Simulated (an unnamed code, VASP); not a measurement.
# One calculation of BiB2As, two programs

Contents of INCAR:

```
SYSTEM = BiB2As
PREC = Accurate
ENCUT = 520
EDIFF = 1E-6
ISMEAR = 0
SIGMA = 0.01
LREAL = .FALSE.
LASPH = .TRUE.
NELM = 100
ALGO = Normal
ISIF = 2
LWAVE = .FALSE.
LCHARG = .FALSE.
GGA = PE
NBANDS = 21
```

KPOINTS

```
regular mesh
0
G
  6 6 4
  0 0 0
```

POSCAR

```
BiB2As
1.0
    3.5971703165      0.0000000000      0.0000000000
    0.0000000000      3.5971703165      0.0000000000
    0.0000000000      0.0000000000      5.1477220416
As B Bi
1 2 1
Direct
    0.0000000000      0.0000000000      0.0000000000
    0.0000000000      0.5000000000      0.7809883198
    0.5000000000      0.0000000000      0.2190116802
    0.5000000000      0.5000000000      0.5000000000
```

Input for the unnamed code:

```yaml
crystal:
  lattice:
    - [3.5971703165, 0.0, 0.0]
    - [0.0, 3.5971703165, 0.0]
    - [0.0, 0.0, 5.1477220416]
  atoms:
    - { symbol: As, position: [0.0, 0.0, 0.0] }
    - { symbol: B, position: [0.0, 0.5, 0.7809883198] }
    - { symbol: Bi, position: [0.5, 0.5, 0.5] }
    - { symbol: B, position: [0.5, 0.0, 0.2190116802] }
kpoints:
  mp_grid: { grid: [6, 6, 4] }
hamiltonian:
  xc: pbe
scf:
  occupations: { method: fixed }
  n_extra_bands: 5
output:
  forces: true
  stress: true
  eigenvalues: true
```

Alike in both runs: task single point; functional PBE; k mesh 6 × 6 × 4; no spin polarisation.

|  | VASP | unnamed code |
| --- | --- | --- |
| version | VASP 6.6.1 | unnamed code |
| potentials or method | VASP PAW PBE potentials, release 64 (As, B, Bi_d) | plane waves, PAW |
| plane-wave cutoff (eV) | 520 | 420 |
| occupations | gaussian, width 0.01 eV | fixed |
| valence electrons in the cell | 26 | 36 |

The unnamed code gave:

- gap on the k mesh at the Fermi level (eV): 0.33
- pressure (GPa): 3.2
- rms of the force components (eV/Å): 0.021

Question: Estimate VASP's values.

Answer: gap on the k mesh at the Fermi level (eV): 0.32; pressure (GPa): 3.3; rms of the force components (eV/Å): 0.008.

VASP's potentials hold 26 valence electrons a cell and the unnamed code's 36, so a difference there can come from the potentials and not from the codes.

Spin-orbit coupling is off throughout.

How long it took:

|  | unnamed code | VASP |
| --- | --- | --- |
| wall time | 2.7 s | not given |
| run on | 2 threads | 1 core |
| processor | Arm Neoverse V1 | Intel Xeon 6975P-C (Granite Rapids) |
| launch command | `dft run input.yaml --threads 2 --pin off --max-ram 2764MiB --backend cpu --events-out ev --progress --plain --runs-dir out` | `mpirun -np 1 vasp_std > vasp.out` |

Each run was timed once on a shared host, so it is rough. A time includes anything else that the run computed. The unnamed code was a development build.
